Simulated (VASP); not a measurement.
# TiTe2 in VASP: single point with PBE

Aim: the single point of TiTe2 with PBE.

All numbers are computed with VASP 6.6.1; they aren't measurements. Logs are shortened: lines on timing, memory, paths and dates and some standing lists are left out, and cuts for length are marked.

## Step 1: The cell of the first run

The cell holds a slab with vacuum, 3 atoms: a = 3.788 Å, b = 3.788 Å, c = 31.035 Å, α = 90.00°, β = 90.00°, γ = 120.00°.

## Step 2: Single point, PBE

File INCAR:

```
SYSTEM = TiTe2
ALGO = Normal
DIPOL = 0.5 0.5 0.290
EDIFF = 1E-6
ENCUT = 400
GGA = PE
GGA_COMPAT = .False.
IDIPOL = 3
ISIF = 2
ISMEAR = -1
LASPH = .True.
LCHARG = .False.
LDIPOL = .True.
LREAL = .False.
LWAVE = .False.
NBANDS = 19
NELM = 120
NELMDL = -8
PREC = Accurate
SIGMA = 0.02
```

File KPOINTS:

```
k-points
0
Gamma
  12 12 1
  0 0 0
```

File POSCAR:

```
TiTe2
1.0
    3.7880854841      0.0000000000      0.0000000000
   -1.8940427420      3.2805782609      0.0000000000
    0.0000000000      0.0000000000     31.0348229728
Ti Te
1 2
Direct
    0.0000000000      0.0000000000      0.2899968209
    0.3333333333      0.6666666667      0.3450340262
    0.6666666667      0.3333333333      0.2349596156
```

Potentials or basis: VASP PAW PBE potentials, release 64 (Ti_sv, Te).

Launch:

```
$ cat potpaw_PBE.64/Ti_sv/POTCAR potpaw_PBE.64/Te/POTCAR > POTCAR
$ mpirun -np 1 vasp_std > vasp.out
```

OUTCAR:

```text
SYSTEM = TiTe2
   EDIFF = 1E-6
   ENCUT = 400
   GGA = PE
   ISIF = 2
   ISMEAR = -1
   LASPH = .True.
   LREAL = .False.
   NELM = 120
   NELMDL = -8
   PREC = Accurate

 ion  position               nearest neighbor table
   1  0.000  0.000  0.290-   2 2.78   3 2.78   2 2.78   3 2.78   2 2.78   3 2.78
   2  0.333  0.667  0.345-   1 2.78   1 2.78   1 2.78
   3  0.667  0.333  0.235-   1 2.78   1 2.78   1 2.78

  LATTYP: Found a hexagonal cell.
 ALAT       =     3.7880854841
 C/A-ratio  =     8.1927462047

  Lattice vectors:

 A1 = (   3.7880854841,   0.0000000000,   0.0000000000)
 A2 = (  -1.8940427420,   3.2805782609,   0.0000000000)
 A3 = (   0.0000000000,   0.0000000000,  31.0348229728)

Analysis of symmetry for initial positions (statically):
=====================================================================
 Subroutine PRICEL returns:
 Original cell was already a primitive cell.

 Routine SETGRP: Setting up the symmetry group for a
 hexagonal supercell.

 Subroutine GETGRP returns: Found 12 space group operations
 (whereof  6 operations were pure point group operations)
 out of a pool of 24 trial point group operations.

The static configuration has the point symmetry C_3v.
 The point group associated with its full space group is D_3d.

Analysis of symmetry for dynamics (positions and initial velocities):
=====================================================================
 Subroutine PRICEL returns:
 Original cell was already a primitive cell.

 Routine SETGRP: Setting up the symmetry group for a
 hexagonal supercell.

 Subroutine GETGRP returns: Found 12 space group operations
 (whereof  6 operations were pure point group operations)
 out of a pool of 24 trial point group operations.

The dynamic configuration has the point symmetry C_3v.
 The point group associated with its full space group is D_3d.

 Subroutine INISYM returns: Found 12 space group operations
 (whereof  6 operations are pure point group operations),
 and found     1 'primitive' translations

----------------------------------------------------------------------------------------

                                     Primitive cell

  volume of cell :     385.6732

  direct lattice vectors                    reciprocal lattice vectors
     3.788085484  0.000000000  0.000000000     0.263985595  0.152412154  0.000000000
    -1.894042742  3.280578261  0.000000000     0.000000000  0.304824309  0.000000000
     0.000000000  0.000000000 31.034822973     0.000000000  0.000000000  0.032221869

  length of vectors
     3.788085484  3.788085484 31.034822973     0.304824309  0.304824309  0.032221869

  position of ions in fractional coordinates (direct lattice)
     0.000000000  0.000000000  0.289996821
     0.333333333  0.666666667  0.345034026
     0.666666667  0.333333333  0.234959616

  ion indices of the primitive-cell ions
   primitive index   ion index
                 1           1
                 2           2
                 3           3

----------------------------------------------------------------------------------------

 KPOINTS: k-points

Automatic generation of k-mesh.
 Grid dimensions read from file:
 generate k-points for:   12   12    1

 Generating k-lattice:

  Cartesian coordinates                     Fractional coordinates (reciprocal lattice)
     0.021998800  0.012701013  0.000000000     0.083333333  0.000000000  0.000000000
     0.000000000  0.025402026  0.000000000     0.000000000  0.083333333  0.000000000
     0.000000000  0.000000000  0.032221869     0.000000000  0.000000000  1.000000000

  Length of vectors
     0.025402026  0.025402026  0.032221869

  Shift w.r.t. Gamma in fractional coordinates (k-lattice)
     0.000000000  0.000000000  0.000000000

 Subroutine IBZKPT returns following result:
 ===========================================

 Found     19 irreducible k-points:

 Following reciprocal coordinates:
            Coordinates               Weight
  0.000000  0.000000  0.000000      1.000000
  0.083333 -0.000000  0.000000      6.000000
  0.166667 -0.000000  0.000000      6.000000
  0.250000  0.000000  0.000000      6.000000
  0.333333  0.000000  0.000000      6.000000
  0.416667 -0.000000  0.000000      6.000000
[... 11 lines left out ...]
  0.333333  0.250000  0.000000     12.000000
  0.333333  0.333333  0.000000      2.000000
   k-points           NKPTS =     19   k-points in BZ     NKDIM =     19   number of bands    NBANDS=     19
   number of dos      NEDOS =    301   number of ions     NIONS =      3
   total plane-waves  NPLWV = 164640
   dimension x,y,z NGX =    28 NGY =   28 NGZ =  210
   dimension x,y,z NGXF=    56 NGYF=   56 NGZF=  420
   ions per type =               1   2
   NGX,Y,Z   is equivalent  to a cutoff of  12.29, 12.29, 11.25 a.u.
   NGXF,Y,Z  is equivalent  to a cutoff of  24.58, 24.58, 22.50 a.u.
 SYSTEM =  TiTe2
   PREC   = accura    normal or accurate (medium, high low for compatibility)
   ISTART =      0    job   : 0-new  1-cont  2-samecut
   ICHARG =      2    charge: 1-file 2-atom 10-const
   ISPIN  =      1    spin polarized calculation?
   LNONCOLLINEAR =      F non collinear calculations
   LSORBIT =      F    spin-orbit coupling
   LASPH  =      T    aspherical Exc in radial PAW
   ENCUT  =  400.0 eV  29.40 Ry    5.42 a.u.   6.18  6.18 50.61*2*pi/ulx,y,z
   NELM   =    120;   NELMIN=  2; NELMDL= -8     # of ELM steps
   EDIFF  = 0.1E-05   stopping-criterion for ELM
   LREAL  =      F    real-space projection
   EDIFFG = 0.1E-04   stopping-criterion for IOM
   NSW    =      0    number of steps for IOM
   IBRION =     -1    ionic relax: 0-MD 1-quasi-New 2-CG
   NFREE  =      0    steps in history (QN), initial steepest desc. (CG)
   ISIF   =      2    stress and relaxation
   ISYM   =      2    0-nonsym 1-usesym 2-fastsym
   POTIM  = 0.5000    time-step for ionic-motion
   TEBEG  =    0.0;   TEEND  =   0.0 temperature during run
   PSTRESS=    0.0 pullay stress
   NELECT =      24.0000    total number of electrons
   NUPDOWN=      -1.0000    fix difference up-down
   EMIN   =  10.00;   EMAX   =-10.00  energy-range for DOS
   EFERMI =   0.00;   METHOD = LEGACY
   ISMEAR =    -1;   SIGMA  =   0.02  broadening in eV -4-tet -1-fermi 0-gaus
   EFERMI_NEDOS =   21; number of points for ismear=-14 and -15
   IALGO  =     38    algorithm
   IMIX   =      4    mixing-type and parameters
     AMIX     =   0.40;   BMIX     =  1.00
     AMIX_MAG =   1.60;   BMIX_MAG =  1.00
  volume/ion in A,a.u.               =     128.56       867.55
  Fermi-wavevector in a.u.,A,eV,Ry     =   0.648742  1.225945  5.726234  0.420866
  Thomas-Fermi vector in A             =   1.717473
   LORBIT       =      0    0 simple, 1 ext, 2 COOP (PROOUT), +10 PAW based schemes
   GGA     = PE    functional components
   LHFCALC =     F    Hartree Fock is set to
   AEXX    =    0.0000 exact exchange contribution
   IVDW    =     0    specifies the selected vdW correction
   LEPSILON=     F    determine dielectric tensor
   LRPA    =     F    only Hartree local field effects (RPA)
 non-spin polarized calculation
  energy-cutoff  :      400.00
  volume of cell :      385.67
 maximum number of plane-waves:      7040
 NGX is ok and might be reduce to    28
   NGX = 13   NGY = 13   NGZ =101

 dipolmoment           0.000000      0.000000     -0.000024 electrons x Angstroem

 number of electron      23.9999995 magnetization

 dipolmoment           0.000000      0.000000      0.000006 electrons x Angstroem

 Free energy of the ion-electron system (eV)
  ---------------------------------------------------
  ext. energy  EPLUGINS =         0.00000000
  ---------------------------------------------------
  free energy    TOTEN  =       -16.17844409 eV

  energy without entropy =      -16.17685481  energy(sigma->0) =      -16.17764945

 E-fermi :  -2.4941     XC(G=0):  -2.4569

 val. band max:       -2.5244713298   @ k =   0.4167  -0.0000   0.0000
 cond. band min:      -2.4414848794   @ k =   0.3333   0.0000   0.0000
 fundamental gap:      0.0829864504
 Fermi energy:        -2.4940865797

 k-point     1 :       0.0000    0.0000    0.0000
  band No.  band energies     occupation
      1     -60.0094      2.00000
      2     -36.2645      2.00000
      3     -36.2645      2.00000
      4     -36.2301      2.00000
      5     -14.4287      2.00000
      6     -13.5505      2.00000
[... 11 lines left out ...]
     18       1.7280      0.00000
     19       2.0652      0.00000

 k-point     2 :       0.0833   -0.0000    0.0000
  band No.  band energies     occupation
      1     -60.0092      2.00000
      2     -36.2671      2.00000
      3     -36.2651      2.00000
      4     -36.2294      2.00000
      5     -14.3545      2.00000
      6     -13.5042      2.00000
[... 11 lines left out ...]
     18       1.8707      0.00000
     19       2.1618      0.00000

 k-point     3 :       0.1667   -0.0000    0.0000
  band No.  band energies     occupation
      1     -60.0087      2.00000
      2     -36.2744      2.00000
      3     -36.2667      2.00000
      4     -36.2278      2.00000
      5     -14.1396      2.00000
      6     -13.3725      2.00000
[... 11 lines left out ...]
     18       2.1904      0.00000
     19       2.4382      0.00000

 k-point     4 :       0.2500    0.0000    0.0000
  band No.  band energies     occupation
      1     -60.0080      2.00000
      2     -36.2843      2.00000
      3     -36.2690      2.00000
      4     -36.2255      2.00000
      5     -13.8096      2.00000
      6     -13.1798      2.00000
[... 11 lines left out ...]
     18       2.5707      0.00000
     19       2.8108      0.00000

 k-point     5 :       0.3333    0.0000    0.0000
  band No.  band energies     occupation
      1     -60.0073      2.00000
      2     -36.2942      2.00000
      3     -36.2713      2.00000
      4     -36.2232      2.00000
      5     -13.4171      2.00000
      6     -12.9729      2.00000
[... 11 lines left out ...]
     18       2.3416      0.00000
     19       3.1677      0.00000

 k-point     6 :       0.4167   -0.0000    0.0000
  band No.  band energies     occupation
      1     -60.0069      2.00000
      2     -36.3014      2.00000
      3     -36.2730      2.00000
      4     -36.2215      2.00000
      5     -13.0545      2.00000
      6     -12.8269      2.00000
[... 11 lines left out ...]
     18       2.0256      0.00000
     19       2.7724      0.00000

 k-point     7 :       0.5000    0.0000    0.0000
  band No.  band energies     occupation
      1     -60.0067      2.00000
      2     -36.3040      2.00000
      3     -36.2736      2.00000
      4     -36.2209      2.00000
      5     -12.8528      2.00000
      6     -12.8220      2.00000
[... 11 lines left out ...]
     18       2.1270      0.00000
     19       2.4651      0.00000

 k-point     8 :       0.0833    0.0833    0.0000
  band No.  band energies     occupation
      1     -60.0088      2.00000
      2     -36.2719      2.00000
      3     -36.2663      2.00000
      4     -36.2283      2.00000
      5     -14.2099      2.00000
      6     -13.4151      2.00000
[... 146 lines left out ...]
 k-point    15 :       0.3333    0.1667    0.0000
  band No.  band energies     occupation
      1     -60.0067      2.00000
      2     -36.2989      2.00000
      3     -36.2787      2.00000
      4     -36.2209      2.00000
      5     -12.9427      2.00000
      6     -12.7593      2.00000
[... 11 lines left out ...]
     18       2.6127      0.00000
     19       3.3826      0.00000

 k-point    16 :       0.4167    0.1667    0.0000
  band No.  band energies     occupation
      1     -60.0065      2.00000
      2     -36.3006      2.00000
      3     -36.2798      2.00000
      4     -36.2204      2.00000
      5     -12.7607      2.00000
      6     -12.7584      2.00000
[... 11 lines left out ...]
     18       2.6466      0.00000
     19       3.1118      0.00000

 k-point    17 :       0.2500    0.2500    0.0000
  band No.  band energies     occupation
      1     -60.0067      2.00000
      2     -36.2964      2.00000
      3     -36.2812      2.00000
      4     -36.2209      2.00000
      5     -12.9608      2.00000
      6     -12.7502      2.00000
[... 11 lines left out ...]
     18       3.0713      0.00000
     19       3.0786      0.00000

 k-point    18 :       0.3333    0.2500    0.0000
  band No.  band energies     occupation
      1     -60.0065      2.00000
      2     -36.2967      2.00000
      3     -36.2853      2.00000
      4     -36.2201      2.00000
      5     -12.7461      2.00000
      6     -12.6814      2.00000
[... 11 lines left out ...]
     18       2.7718      0.00000
     19       3.4040      0.00000

 k-point    19 :       0.3333    0.3333    0.0000
  band No.  band energies     occupation
      1     -60.0064      2.00000
      2     -36.2918      2.00000
      3     -36.2918      2.00000
      4     -36.2198      2.00000
      5     -12.6617      2.00000
      6     -12.6617      2.00000
[... 11 lines left out ...]
     18       2.6943      0.00000
     19       3.7876      0.00000

------------------------ aborting loop because EDIFF is reached ----------------------------------------

 vacuum level on the upper side and lower side of the slab       (xc-potential included)        -0.006        -0.006

  FORCE on cell =-STRESS in cart. coord.  units (eV):
  Direction    XX          YY          ZZ          XY          YZ          ZX
  --------------------------------------------------------------------------------------
  -------------------------------------------------------------------------------------
  Total       -0.1625612     -0.1625612      0.5038655     -0.0000000      0.0000000     -0.0000000
  in kB       -0.6753175     -0.6753175      2.0931762     -0.0000000      0.0000000     -0.0000000
  external PRESSURE =       0.2475137 kB  Pullay stress =       0.0000000 kB

 VOLUME and BASIS-vectors are now :
 -----------------------------------------------------------------------------
  energy-cutoff  :      400.00
  volume of cell :      385.67
      direct lattice vectors                 reciprocal lattice vectors
     3.788085484  0.000000000  0.000000000     0.263985595  0.152412154  0.000000000
    -1.894042742  3.280578261  0.000000000     0.000000000  0.304824309  0.000000000
     0.000000000  0.000000000 31.034822973     0.000000000  0.000000000  0.032221869

 POSITION                                       TOTAL-FORCE (eV/Angst)
 -----------------------------------------------------------------------------------
      0.00000      0.00000      9.00000        -0.000000      0.000000     -0.000000
     -0.00000      2.18705     10.70807         0.000000      0.000000      0.170263
      1.89404      1.09353      7.29193        -0.000000     -0.000000     -0.170263
 -----------------------------------------------------------------------------------
    total drift:                               -0.000000      0.000000      0.000004

  FREE ENERGIE OF THE ION-ELECTRON SYSTEM (eV)
  ---------------------------------------------------
  free  energy   TOTEN  =       -16.1784440856 eV

  energy  without entropy=      -16.1768548078  energy(sigma->0) =      -16.17764945

 vacuum level on the upper side and lower side of the slab         2.417         2.417
```

Run time: 5.2 min. Hardware: 1 thread of Intel Xeon (Emerald Rapids), shared host; peak memory 0.44 GiB.

What came out:

```
Free energy            : -16.1784 eV
Largest force          : 0.170 eV/Å
Band gap on the k mesh : zero (bands 12 and 13 overlap by 0.46 eV)
```

Forces in eV/Å, atoms in the order of the input:
```
Ti   0.000  0.000  0.000
Te   0.000  0.000  0.170
Te   0.000  0.000 -0.170
```

Caveat: spin-orbit coupling is left out, which moves the levels of the heavy elements.

The gap in the log of VASP goes by the Fermi energy; the results here count the filled bands.